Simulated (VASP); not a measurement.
# BeH2 (Cmme) in VASP: relaxation of cell and atoms with PBE

Aim: the relaxation of cell and atoms of BeH2 with PBE.

Program: VASP 6.6.1. These are calculated values, not measurements. Logs are shortened: lines on timing, memory, paths and dates and some standing lists are left out, and cuts for length are marked.

### Step 1. The cell of the first run

The structure is orthorhombic, space group Cmme (No. 67). The conventional cell has a = 4.388 Å, b = 7.707 Å, c = 4.155 Å, α = 90.00°, β = 90.00°, γ = 90.00°. Be (site symmetry mm2) has 4 H at 1.21 to 1.25 Å within 1.6 Å. Within 1.5 Å of Be (site symmetry 2/m) lie 4 H at 1.10 to 1.21 Å. H (site symmetry 2/m) has 2 Be at 1.25 Å within 1.7 Å. H (site symmetry m) has 2 Be at 1.21 Å and 2 H at 1.64 Å within 1.7 Å. Within 1.5 Å of H (site symmetry 222) lie 2 Be at 1.10 Å.

The cell was generated, and may not be a known phase.

### Step 2. Relaxation of cell and atoms, PBE

Contents of INCAR:

```
SYSTEM = BeH2
PREC = Accurate
ENCUT = 600
EDIFF = 1E-7
ISMEAR = 0
SIGMA = 0.1
LREAL = .False.
LASPH = .True.
NELM = 120
ALGO = Normal
ISIF = 3
LWAVE = .False.
LCHARG = .False.
GGA = PE
IBRION = 2
NSW = 90
EDIFFG = -0.04
GGA_COMPAT = .False.
NELMIN = 4
```

Contents of KPOINTS:

```
Automatic mesh
0
Gamma
  4 4 4
  0 0 0
```

Contents of POSCAR:

```
BeH2
1.0
    2.1940677400     -3.8533861700      0.0000000000
    2.1940677400      3.8533861700      0.0000000000
    0.0000000000      0.0000000000      4.1549694600
Be H
4 8
Direct
    0.7500000000      0.2500000000      0.3554073800
    0.2500000000      0.7500000000      0.6445926200
    0.0000000000      0.0000000000      0.0000000000
    0.5000000000      0.5000000000      0.0000000000
    0.0000000000      0.5000000000      0.5000000000
    0.5000000000      0.0000000000      0.5000000000
    0.8750000000      0.1250000000      0.1777036900
    0.6250000000      0.3750000000      0.1777036900
    0.1250000000      0.8750000000      0.8222963100
    0.3750000000      0.6250000000      0.8222963100
    0.2500000000      0.2500000000      0.0000000000
    0.7500000000      0.7500000000      0.0000000000
```

Potentials or basis: VASP PAW PBE potentials, release 64 (Be, H).

On the command line:

```
> cat potpaw_PBE.64/Be/POTCAR potpaw_PBE.64/H/POTCAR > POTCAR
> mpirun -np 1 vasp_std > vasp.out
```

OUTCAR:

```text
SYSTEM = BeH2
   PREC = Accurate
   ENCUT = 600
   EDIFF = 1E-7
   ISMEAR = 0
   LREAL = .False.
   LASPH = .True.
   NELM = 120
   ISIF = 3
   GGA = PE
   IBRION = 2
   NSW = 90
   EDIFFG = -0.04
   NELMIN = 4

 ion  position               nearest neighbor table
   1  0.750  0.250  0.355-   7 1.21   8 1.21   5 1.25   6 1.25
   2  0.250  0.750  0.645-   9 1.21  10 1.21   5 1.25   6 1.25
   3  0.000  0.000  0.000-  11 1.10  12 1.10   7 1.21   9 1.21   4 2.19   4 2.19
   4  0.500  0.500  0.000-  11 1.10  12 1.10   8 1.21  10 1.21   3 2.19   3 2.19
   5  0.000  0.500  0.500-   1 1.25   2 1.25
   6  0.500  0.000  0.500-   1 1.25   2 1.25
   7  0.875  0.125  0.178-   1 1.21   3 1.21
   8  0.625  0.375  0.178-   1 1.21   4 1.21
   9  0.125  0.875  0.822-   2 1.21   3 1.21
  10  0.375  0.625  0.822-   2 1.21   4 1.21
  11  0.250  0.250  0.000-   3 1.10   4 1.10
  12  0.750  0.750  0.000-   3 1.10   4 1.10

  LATTYP: Found a base centered orthorhombic cell.
 ALAT       =     4.3881354800
 B/A-ratio  =     1.7562749316
 C/A-ratio  =     0.9468644437

  Lattice vectors:

 A1 = (   2.1940677400,  -3.8533861700,   0.0000000000)
 A2 = (   2.1940677400,   3.8533861700,   0.0000000000)
 A3 = (   0.0000000000,   0.0000000000,   4.1549694600)

Analysis of symmetry for initial positions (statically):
=====================================================================
 Subroutine PRICEL returns:
 Original cell was already a primitive cell.

 Routine SETGRP: Setting up the symmetry group for a
 base centered orthorhombic supercell.

 Subroutine GETGRP returns: Found  8 space group operations
 (whereof  4 operations were pure point group operations)
 out of a pool of  8 trial point group operations.

The static configuration has the point symmetry C_2h.
 The point group associated with its full space group is D_2h.

Analysis of symmetry for dynamics (positions and initial velocities):
=====================================================================
 Subroutine PRICEL returns:
 Original cell was already a primitive cell.

 Routine SETGRP: Setting up the symmetry group for a
 base centered orthorhombic supercell.

 Subroutine GETGRP returns: Found  8 space group operations
 (whereof  4 operations were pure point group operations)
 out of a pool of  8 trial point group operations.

The dynamic configuration has the point symmetry C_2h.
 The point group associated with its full space group is D_2h.

 Subroutine INISYM returns: Found  8 space group operations
 (whereof  4 operations are pure point group operations),
 and found     1 'primitive' translations

----------------------------------------------------------------------------------------

                                     Primitive cell

  volume of cell :      70.2571

  direct lattice vectors                    reciprocal lattice vectors
     2.194067740 -3.853386170  0.000000000     0.227887221 -0.129756006  0.000000000
     2.194067740  3.853386170  0.000000000     0.227887221  0.129756006  0.000000000
     0.000000000  0.000000000  4.154969460     0.000000000  0.000000000  0.240675656

  length of vectors
     4.434243816  4.434243816  4.154969460     0.262238835  0.262238835  0.240675656

  position of ions in fractional coordinates (direct lattice)
     0.750000000  0.250000000  0.355407380
     0.250000000  0.750000000  0.644592620
     0.000000000  0.000000000  0.000000000
     0.500000000  0.500000000  0.000000000
     0.000000000  0.500000000  0.500000000
     0.500000000  0.000000000  0.500000000
     0.875000000  0.125000000  0.177703690
     0.625000000  0.375000000  0.177703690
     0.125000000  0.875000000  0.822296310
     0.375000000  0.625000000  0.822296310
     0.250000000  0.250000000  0.000000000
     0.750000000  0.750000000  0.000000000

  ion indices of the primitive-cell ions
   primitive index   ion index
                 1           1
                 2           2
                 3           3
                 4           4
                 5           5
                 6           6
                 7           7
                 8           8
                 9           9
                10          10
                11          11
                12          12

----------------------------------------------------------------------------------------

 KPOINTS: Automatic mesh

Automatic generation of k-mesh.
 Grid dimensions read from file:
 generate k-points for:    4    4    4

 Generating k-lattice:

  Cartesian coordinates                     Fractional coordinates (reciprocal lattice)
     0.056971805 -0.032439002  0.000000000     0.250000000  0.000000000  0.000000000
     0.056971805  0.032439002  0.000000000     0.000000000  0.250000000  0.000000000
     0.000000000  0.000000000  0.060168914     0.000000000  0.000000000  0.250000000

  Length of vectors
     0.065559709  0.065559709  0.060168914

  Shift w.r.t. Gamma in fractional coordinates (k-lattice)
     0.000000000  0.000000000  0.000000000

 Subroutine IBZKPT returns following result:
 ===========================================

 Found     21 irreducible k-points:

 Following reciprocal coordinates:
            Coordinates               Weight
  0.000000  0.000000  0.000000      1.000000
  0.250000 -0.000000  0.000000      4.000000
  0.500000 -0.000000  0.000000      2.000000
  0.250000  0.250000  0.000000      2.000000
  0.500000  0.250000  0.000000      4.000000
 -0.250000  0.250000  0.000000      2.000000
[... 13 lines left out ...]
 -0.250000  0.250000  0.500000      2.000000
  0.500000  0.500000  0.500000      1.000000
   k-points           NKPTS =     21   k-points in BZ     NKDIM =     21   number of bands    NBANDS=     15
   number of dos      NEDOS =    301   number of ions     NIONS =     12
   total plane-waves  NPLWV =  46656
   dimension x,y,z NGX =    36 NGY =   36 NGZ =   36
   dimension x,y,z NGXF=    72 NGYF=   72 NGZF=   72
   ions per type =               4   8
   NGX,Y,Z   is equivalent  to a cutoff of  13.50, 13.50, 14.40 a.u.
   NGXF,Y,Z  is equivalent  to a cutoff of  26.99, 26.99, 28.81 a.u.
 SYSTEM =  BeH2
   PREC   = accura    normal or accurate (medium, high low for compatibility)
   ISTART =      0    job   : 0-new  1-cont  2-samecut
   ICHARG =      2    charge: 1-file 2-atom 10-const
   ISPIN  =      1    spin polarized calculation?
   LNONCOLLINEAR =      F non collinear calculations
   LSORBIT =      F    spin-orbit coupling
   LASPH  =      T    aspherical Exc in radial PAW
   ENCUT  =  600.0 eV  44.10 Ry    6.64 a.u.   8.86  8.86  8.30*2*pi/ulx,y,z
   NELM   =    120;   NELMIN=  4; NELMDL= -5     # of ELM steps
   EDIFF  = 0.1E-06   stopping-criterion for ELM
   LREAL  =      F    real-space projection
   EDIFFG = -.4E-01   stopping-criterion for IOM
   NSW    =     90    number of steps for IOM
   IBRION =      2    ionic relax: 0-MD 1-quasi-New 2-CG
   NFREE  =      1    steps in history (QN), initial steepest desc. (CG)
   ISIF   =      3    stress and relaxation
   ISYM   =      2    0-nonsym 1-usesym 2-fastsym
   POTIM  = 0.5000    time-step for ionic-motion
   TEBEG  =    0.0;   TEEND  =   0.0 temperature during run
   PSTRESS=    0.0 pullay stress
   NELECT =      16.0000    total number of electrons
   NUPDOWN=      -1.0000    fix difference up-down
   EMIN   =  10.00;   EMAX   =-10.00  energy-range for DOS
   EFERMI =   0.00;   METHOD = LEGACY
   ISMEAR =     0;   SIGMA  =   0.10  broadening in eV -4-tet -1-fermi 0-gaus
   EFERMI_NEDOS =   21; number of points for ismear=-14 and -15
   IALGO  =     38    algorithm
   IMIX   =      4    mixing-type and parameters
     AMIX     =   0.40;   BMIX     =  1.00
     AMIX_MAG =   1.60;   BMIX_MAG =  1.00
  volume/ion in A,a.u.               =       5.85        39.51
  Fermi-wavevector in a.u.,A,eV,Ry     =   0.999735  1.889224 13.598603  0.999469
  Thomas-Fermi vector in A             =   2.132044
   LORBIT       =      0    0 simple, 1 ext, 2 COOP (PROOUT), +10 PAW based schemes
   GGA     = PE    functional components
   LHFCALC =     F    Hartree Fock is set to
   AEXX    =    0.0000 exact exchange contribution
   IVDW    =     0    specifies the selected vdW correction
   LEPSILON=     F    determine dielectric tensor
   LRPA    =     F    only Hartree local field effects (RPA)
 conjugate gradient relaxation of ions
 non-spin polarized calculation
 Gauss-broadening in eV      SIGMA  =   0.10
  energy-cutoff  :      600.00
  volume of cell :       70.26
 maximum number of plane-waves:      2363
   NGX = 17   NGY = 17   NGZ = 17

--------------------------------------- Ionic step        1  -------------------------------------------

 number of electron      15.9999996 magnetization

 Free energy of the ion-electron system (eV)
  ---------------------------------------------------
  ext. energy  EPLUGINS =         0.00000000
  ---------------------------------------------------
  free energy    TOTEN  =       -31.41069352 eV

  energy without entropy =      -31.41045857  energy(sigma->0) =      -31.41057604

 E-fermi :   3.6722     XC(G=0):  -8.7127

 val. band max:        3.5291943331   @ k =   0.5000   0.5000   0.5000
 cond. band min:       3.8188743237   @ k =   0.5000   0.5000   0.5000
 fundamental gap:      0.2896799906
 Fermi energy:         3.6722183236
[... 883 lines left out ...]
      2      -6.7366      2.00000
      3      -5.9173      2.00000
      4      -5.5470      2.00000
      5      -4.5425      2.00000
      6      -4.3489      2.00000
      7      -3.6965      2.00000
      8      -0.4000      2.00000
      9       0.7062      0.00000
     10       2.0869      0.00000
     11       4.2591      0.00000
     12       4.8548      0.00000
     13       5.0532      0.00000
     14       5.9033      0.00000
     15       6.0272      0.00000

[... ionic steps 4 to 9 ...]

--------------------------------------- Ionic step       10  -------------------------------------------

 number of electron      15.9999988 magnetization

------------------------ aborting loop because EDIFF is reached ----------------------------------------
[... 87 lines left out ...]
--------------------------------------- Ionic step       12  -------------------------------------------

 number of electron      15.9999988 magnetization

 Free energy of the ion-electron system (eV)
  ---------------------------------------------------
  ext. energy  EPLUGINS =         0.00000000
  ---------------------------------------------------
  free energy    TOTEN  =       -38.91242763 eV

  energy without entropy =      -38.91242763  energy(sigma->0) =      -38.91242763

 E-fermi :  -0.3751     XC(G=0):  -6.8624

 val. band max:       -0.8187465646   @ k =   0.5000   0.5000   0.5000
 cond. band min:       0.8873812005   @ k =   0.5000   0.5000   0.5000
 fundamental gap:      1.7061277650
 Fermi energy:        -0.3750845856
[... 415 lines left out ...]
  FREE ENERGIE OF THE ION-ELECTRON SYSTEM (eV)
  ---------------------------------------------------
  free  energy   TOTEN  =       -38.9124276265 eV

  energy  without entropy=      -38.9124276265  energy(sigma->0) =      -38.91242763

 reached required accuracy - stopping structural energy minimisation
```

It took 4.8 min on 1 thread of Intel Xeon 8481C, shared host; peak memory 0.21 GiB.

Results:

```
Free energy                           : -38.9124 eV
Relaxed volume                        : 10.51 Å³/atom
Relaxed cell                          : a = 5.512 Å, b = 5.512 Å, c = 4.822 Å, α = 90.00°, β = 90.00°, γ = 120.60°
Space group after relaxing (to 0.1 Å) : Cmme (No. 67)
Energy gained by relaxing             : 625.1 meV/atom
Ionic steps                           : 12
Pressure after relaxing               : 0.1 GPa
Largest force after relaxing          : 0.007 eV/Å
Band gap on the k mesh                : 1.71 eV
```

Forces on the atoms (eV/Å):
```
Be   0.000  0.000 -0.003
Be   0.000  0.000  0.003
Be   0.000  0.000  0.000
Be   0.000  0.000  0.000
H    0.000  0.000  0.000
H    0.000  0.000  0.000
H    0.000 -0.003  0.006
H    0.000  0.003  0.006
H    0.000  0.003 -0.006
H    0.000 -0.003 -0.006
H    0.000  0.000  0.000
H    0.000  0.000  0.000
```

Stress tensor (GPa, compression positive):
```
 0.09  0.00  0.00
 0.00 -0.08  0.00
 0.00  0.00  0.19
```

Step by step:
| step | energy change (eV) | largest force (eV/Å) | pressure (GPa) | volume (Å³) |
| --- | --- | --- | --- | --- |
| 1 | 0.0000 | 1.7126 | 59.61 | 70.26 |
| 2 | -5.9640 | 1.2850 | 17.95 | 94.68 |
| 3 | -6.8674 | 1.7288 | 7.24 | 108.91 |
| 4 | -6.9586 | 1.9520 | 3.94 | 115.44 |
| 5 | -7.2738 | 1.3069 | -0.62 | 124.25 |
| 6 | -7.3549 | 0.6216 | 0.53 | 121.21 |
| 7 | -7.4122 | 0.4758 | 0.42 | 122.33 |
| 8 | -7.4953 | 0.1190 | -0.01 | 125.67 |
| 9 | -7.4959 | 0.1344 | -0.06 | 125.98 |
| 10 | -7.5003 | 0.0933 | 0.08 | 125.94 |
| 11 | -7.5003 | 0.0921 | 0.07 | 125.94 |
| 12 | -7.5017 | 0.0068 | 0.07 | 126.09 |

Final structure:
```
Be H
1.0
     2.73068   -4.78785    0.00000
     2.73068    4.78785    0.00000
     0.00000    0.00000    4.82197
Be H
4 8
Direct
  0.75000 0.25000 0.35603
  0.25000 0.75000 0.64397
  0.00000 0.00000 0.00000
  0.50000 0.50000 0.00000
  0.00000 0.50000 0.50000
  0.50000 0.00000 0.50000
  0.87407 0.12593 0.19798
  0.62593 0.37407 0.19798
  0.12593 0.87407 0.80202
  0.37407 0.62593 0.80202
  0.25000 0.25000 0.00000
  0.75000 0.75000 0.00000
```

Caveat: the volume moved by over 15 % at a fixed basis, so the end points are rough. A k mesh can miss the band edges.
